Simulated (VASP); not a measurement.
# Si6Sn (F-43m) in VASP: relaxation of cell and atoms with PBE

Aim: the relaxation of cell and atoms of Si6Sn with PBE.

Program: VASP 6.6.1. These are calculated values, not measurements. Logs are shortened: lines on timing, memory, paths and dates and some standing lists are left out, and cuts for length are marked.

## 1. The cell of the first run

It takes space group F-43m (No. 216, cubic). The conventional cell has a = 8.000 Å, b = 8.000 Å, c = 8.000 Å, α = 90.00°, β = 90.00°, γ = 90.00°. Within 2.7 Å of Si (site symmetry 3m) lie 4 Si at 2.02 to 2.23 Å. Si (site symmetry -43m) has 18 Si at 3.27 to 4.00 Å and 4 Sn at 3.46 Å within 4.3 Å. Within 2.9 Å of Si (site symmetry -43m) lie 4 Si at 2.23 Å. Within 4.5 Å of Sn (site symmetry -43m) lie 20 Si at 3.44 to 3.46 Å.

The cell was generated, and may not be a known phase.

## 2. Relaxation of cell and atoms, PBE

Input file INCAR:

```
SYSTEM = Si6Sn
PREC     = Accurate       ! precision mode
ENCUT    = 500            ! plane-wave cutoff, eV
EDIFF    = 1E-7           ! SCF threshold, eV
ISMEAR   = 0              ! smearing method
SIGMA    = 0.2            ! smearing width, eV
LREAL    = .FALSE.        ! projectors in reciprocal space
LASPH    = .TRUE.         ! aspherical terms in the spheres
NELM     = 120            ! most SCF steps
ALGO     = Normal         ! electronic algorithm
ISIF     = 3              ! what is computed and relaxed
LWAVE    = .FALSE.        ! write WAVECAR
LCHARG   = .FALSE.        ! write CHGCAR
GGA      = PE             ! functional
IBRION   = 2              ! ionic algorithm
NSW      = 36             ! ionic steps
EDIFFG   = -0.08          ! ionic threshold
GGA_COMPAT= .FALSE.      
NELMIN   = 4
```

Input file KPOINTS:

```
Automatic mesh
0
G
  4 4 4
  0 0 0
```

Input file POSCAR:

```
Si6Sn
1.0
    0.0000000000      4.0001077200      4.0001077200
    4.0001077200      0.0000000000      4.0001077200
    4.0001077200      4.0001077200      0.0000000000
Si Sn
6 1
Direct
    0.0891965600      0.0891965600      0.0891965600
    0.0891965600      0.0891965600      0.7324103100
    0.0891965600      0.7324103100      0.0891965600
    0.7324103100      0.0891965600      0.0891965600
    0.7500000000      0.7500000000      0.7500000000
    0.2500000000      0.2500000000      0.2500000000
    0.5000000000      0.5000000000      0.5000000000
```

Potentials or basis: VASP PAW PBE potentials, release 64 (Si, Sn_d).

The run is started by

```bash
cat potpaw_PBE.64/Si/POTCAR potpaw_PBE.64/Sn_d/POTCAR > POTCAR
mpirun -np 1 vasp_std > vasp.out
```

OUTCAR:

```text
SYSTEM = Si6Sn
   PREC = Accurate
   ENCUT = 500
   EDIFF = 1E-7
   ISMEAR = 0
   LREAL = .FALSE.
   LASPH = .TRUE.
   NELM = 120
   ISIF = 3
   GGA = PE
   IBRION = 2
   NSW = 36
   EDIFFG = -0.08
   NELMIN = 4

 ion  position               nearest neighbor table
   1  0.089  0.089  0.089-   2 2.02   3 2.02   4 2.02   6 2.23   7 3.44   7 3.44   7 3.44
   2  0.089  0.089  0.732-   1 2.02   3 2.02   4 2.02   6 2.23   7 3.44   7 3.44   7 3.44
   3  0.089  0.732  0.089-   1 2.02   2 2.02   4 2.02   6 2.23   7 3.44   7 3.44   7 3.44
   4  0.732  0.089  0.089-   1 2.02   2 2.02   3 2.02   6 2.23   7 3.44   7 3.44   7 3.44
   5  0.750  0.750  0.750-
   6  0.250  0.250  0.250-   2 2.23   3 2.23   4 2.23   1 2.23
   7  0.500  0.500  0.500-   2 3.44   3 3.44   2 3.44   4 3.44   3 3.44   4 3.44   1 3.44   1 3.44
                             1 3.44   2 3.44   3 3.44   4 3.44

  LATTYP: Found a face centered cubic cell.
 ALAT       =     8.0002154400

  Lattice vectors:

 A1 = (   0.0000000000,   4.0001077200,   4.0001077200)
 A2 = (   4.0001077200,   0.0000000000,   4.0001077200)
 A3 = (   4.0001077200,   4.0001077200,   0.0000000000)

Analysis of symmetry for initial positions (statically):
=====================================================================
 Subroutine PRICEL returns:
 Original cell was already a primitive cell.

 Routine SETGRP: Setting up the symmetry group for a
 face centered cubic supercell.

 Subroutine GETGRP returns: Found 24 space group operations
 (whereof 24 operations were pure point group operations)
 out of a pool of 48 trial point group operations.

The static configuration has the point symmetry T_d .

Analysis of symmetry for dynamics (positions and initial velocities):
=====================================================================
 Subroutine PRICEL returns:
 Original cell was already a primitive cell.

 Routine SETGRP: Setting up the symmetry group for a
 face centered cubic supercell.

 Subroutine GETGRP returns: Found 24 space group operations
 (whereof 24 operations were pure point group operations)
 out of a pool of 48 trial point group operations.

The dynamic configuration has the point symmetry T_d .

 Subroutine INISYM returns: Found 24 space group operations
 (whereof 24 operations are pure point group operations),
 and found     1 'primitive' translations

----------------------------------------------------------------------------------------

                                     Primitive cell

  volume of cell :     128.0103

[... 68 lines left out ...]
   ions per type =               6   1
   NGX,Y,Z   is equivalent  to a cutoff of  12.34, 12.34, 12.34 a.u.
   NGXF,Y,Z  is equivalent  to a cutoff of  24.69, 24.69, 24.69 a.u.
 SYSTEM =  Si6Sn
   PREC   = accura    normal or accurate (medium, high low for compatibility)
   ISTART =      0    job   : 0-new  1-cont  2-samecut
   ICHARG =      2    charge: 1-file 2-atom 10-const
   ISPIN  =      1    spin polarized calculation?
   LNONCOLLINEAR =      F non collinear calculations
   LSORBIT =      F    spin-orbit coupling
   LASPH  =      T    aspherical Exc in radial PAW
   ENCUT  =  500.0 eV  36.75 Ry    6.06 a.u.  10.31 10.31 10.31*2*pi/ulx,y,z
   NELM   =    120;   NELMIN=  4; NELMDL= -5     # of ELM steps
   EDIFF  = 0.1E-06   stopping-criterion for ELM
   LREAL  =      F    real-space projection
   EDIFFG = -.8E-01   stopping-criterion for IOM
   NSW    =     36    number of steps for IOM
   IBRION =      2    ionic relax: 0-MD 1-quasi-New 2-CG
   NFREE  =      1    steps in history (QN), initial steepest desc. (CG)
   ISIF   =      3    stress and relaxation
   ISYM   =      2    0-nonsym 1-usesym 2-fastsym
   POTIM  = 0.5000    time-step for ionic-motion
   TEBEG  =    0.0;   TEEND  =   0.0 temperature during run
   PSTRESS=    0.0 pullay stress
   NELECT =      38.0000    total number of electrons
   NUPDOWN=      -1.0000    fix difference up-down
   EMIN   =  10.00;   EMAX   =-10.00  energy-range for DOS
   EFERMI =   0.00;   METHOD = LEGACY
   ISMEAR =     0;   SIGMA  =   0.20  broadening in eV -4-tet -1-fermi 0-gaus
   EFERMI_NEDOS =   21; number of points for ismear=-14 and -15
   IALGO  =     38    algorithm
   IMIX   =      4    mixing-type and parameters
     AMIX     =   0.40;   BMIX     =  1.00
     AMIX_MAG =   1.60;   BMIX_MAG =  1.00
  volume/ion in A,a.u.               =      18.29       123.41
  Fermi-wavevector in a.u.,A,eV,Ry     =   1.092080  2.063731 16.226827  1.192638
  Thomas-Fermi vector in A             =   2.228338
   LORBIT       =      0    0 simple, 1 ext, 2 COOP (PROOUT), +10 PAW based schemes
   GGA     = PE    functional components
   LHFCALC =     F    Hartree Fock is set to
   AEXX    =    0.0000 exact exchange contribution
   IVDW    =     0    specifies the selected vdW correction
   LEPSILON=     F    determine dielectric tensor
   LRPA    =     F    only Hartree local field effects (RPA)
 conjugate gradient relaxation of ions
 non-spin polarized calculation
 Gauss-broadening in eV      SIGMA  =   0.20
  energy-cutoff  :      500.00
  volume of cell :      128.01
 maximum number of plane-waves:      3287
 NGX is ok and might be reduce to    42

--------------------------------------- Ionic step        1  -------------------------------------------

 number of electron      37.9999992 magnetization

 Free energy of the ion-electron system (eV)
  ---------------------------------------------------
  ext. energy  EPLUGINS =         0.00000000
  ---------------------------------------------------
  free energy    TOTEN  =       -26.55743420 eV

  energy without entropy =      -26.49416488  energy(sigma->0) =      -26.52579954

 E-fermi :   8.0176     XC(G=0): -10.2772

 val. band max:        8.0170928090   @ k =   0.2500   0.0000   0.0000
 cond. band min:       8.2327840602   @ k =   0.5000   0.5000   0.0000
 fundamental gap:      0.2156912512
 Fermi energy:         8.0176493967
[... 537 lines left out ...]
  FREE ENERGIE OF THE ION-ELECTRON SYSTEM (eV)
  ---------------------------------------------------
  free  energy   TOTEN  =       -26.2219477367 eV

  energy  without entropy=      -26.1668999352  energy(sigma->0) =      -26.19442384

[... ionic steps 4 to 8 ...]

--------------------------------------- Ionic step        9  -------------------------------------------

 number of electron      38.0000003 magnetization

------------------------ aborting loop because EDIFF is reached ----------------------------------------
[... 77 lines left out ...]
--------------------------------------- Ionic step       11  -------------------------------------------

 number of electron      37.9999999 magnetization

 Free energy of the ion-electron system (eV)
  ---------------------------------------------------
  ext. energy  EPLUGINS =         0.00000000
  ---------------------------------------------------
  free energy    TOTEN  =       -30.44054563 eV

  energy without entropy =      -30.39022176  energy(sigma->0) =      -30.41538370

 E-fermi :   6.0892     XC(G=0):  -9.5443

 val. band max:        6.0755708194   @ k =  -0.2500   0.5000   0.2500
 cond. band min:       6.1486821046   @ k =   0.2500   0.0000   0.0000
 fundamental gap:      0.0731112852
 Fermi energy:         6.0891928487
[... 240 lines left out ...]
  FREE ENERGIE OF THE ION-ELECTRON SYSTEM (eV)
  ---------------------------------------------------
  free  energy   TOTEN  =       -30.4405456276 eV

  energy  without entropy=      -30.3902217629  energy(sigma->0) =      -30.41538370

 reached required accuracy - stopping structural energy minimisation
```

Run time: 3.3 min. Hardware: 1 thread of Intel Xeon 8481C, shared host; peak memory 0.27 GiB.

What came out:

```
Free energy                           : -30.4405 eV
Relaxed volume                        : 22.22 Å³/atom
Relaxed cell                          : a = 6.037 Å, b = 6.037 Å, c = 6.037 Å, α = 60.00°, β = 60.00°, γ = 60.00°
Space group after relaxing (to 0.1 Å) : F-43m (No. 216)
Energy gained by relaxing             : 554.7 meV/atom
Ionic steps                           : 11
Pressure after relaxing               : 0.0 GPa
Largest force after relaxing          : 0.007 eV/Å
Band gap on the k mesh                : zero (bands 19 and 20 overlap by 1.57 eV)
```

Forces in eV/Å, atoms in the order of the input:
```
Si  -0.004 -0.004 -0.004
Si   0.004  0.004 -0.004
Si   0.004 -0.004  0.004
Si  -0.004  0.004  0.004
Si   0.000  0.000  0.000
Si   0.000  0.000  0.000
Sn   0.000  0.000  0.000
```

Step by step:
| step | energy change (eV) | largest force (eV/Å) | pressure (GPa) | volume (Å³) |
| --- | --- | --- | --- | --- |
| 1 | 0.0000 | 10.5272 | 27.38 | 128.01 |
| 2 | 3.3250 | 7.0856 | 5.31 | 195.08 |
| 3 | 0.3355 | 5.9180 | 2.51 | 175.22 |
| 4 | -1.5931 | 5.1238 | 1.60 | 162.17 |
| 5 | -3.4471 | 2.2664 | 5.36 | 144.42 |
| 6 | -3.4823 | 0.7066 | 8.28 | 139.84 |
| 7 | -3.5048 | 1.4424 | 6.89 | 141.80 |
| 8 | -3.8608 | 0.0537 | -1.62 | 159.98 |
| 9 | -3.8788 | 0.2575 | -0.35 | 156.33 |
| 10 | -3.8822 | 0.1103 | 0.22 | 155.22 |
| 11 | -3.8831 | 0.0067 | 0.04 | 155.56 |

Final structure:
```xyz
7
Lattice="0.0000 4.2687 4.2687 4.2687 0.0000 4.2687 4.2687 4.2687 0.0000" Properties=species:S:1:pos:R:3 pbc="T T T"
Si    0.8340    0.8340    0.8340
Si    3.4347    3.4347    0.8340
Si    3.4347    0.8340    3.4347
Si    0.8340    3.4347    3.4347
Si    6.4030    6.4030    6.4030
Si    2.1343    2.1343    2.1343
Sn    4.2687    4.2687    4.2687
```

Levels at points of the mesh, in eV from the Fermi level:
| k point | band 15 | band 16 | band 17 | band 18 | band 19 | band 20 | band 21 | band 22 | band 23 |
| --- | --- | --- | --- | --- | --- | --- | --- | --- | --- |
| (0.00, 0.00, 0.00) | -4.67 | -1.89 | -1.89 | -1.33 | -1.33 | -1.33 | 1.73 | 1.73 | 1.73 |
| (0.50, 0.00, 0.00) | -3.44 | -1.98 | -1.98 | -0.62 | -0.62 | -0.26 | 0.78 | 1.88 | 1.88 |
| (0.50, 0.50, 0.00) | -2.87 | -1.23 | -1.23 | -0.79 | -0.71 | 0.29 | 0.70 | 0.81 | 1.02 |

Caveat: the volume moved by over 15 % at a fixed basis, so the end points are rough; spin-orbit coupling is left out, which moves the levels of the heavy elements.

The gap in the log of VASP goes by the Fermi energy; the results here count the filled bands.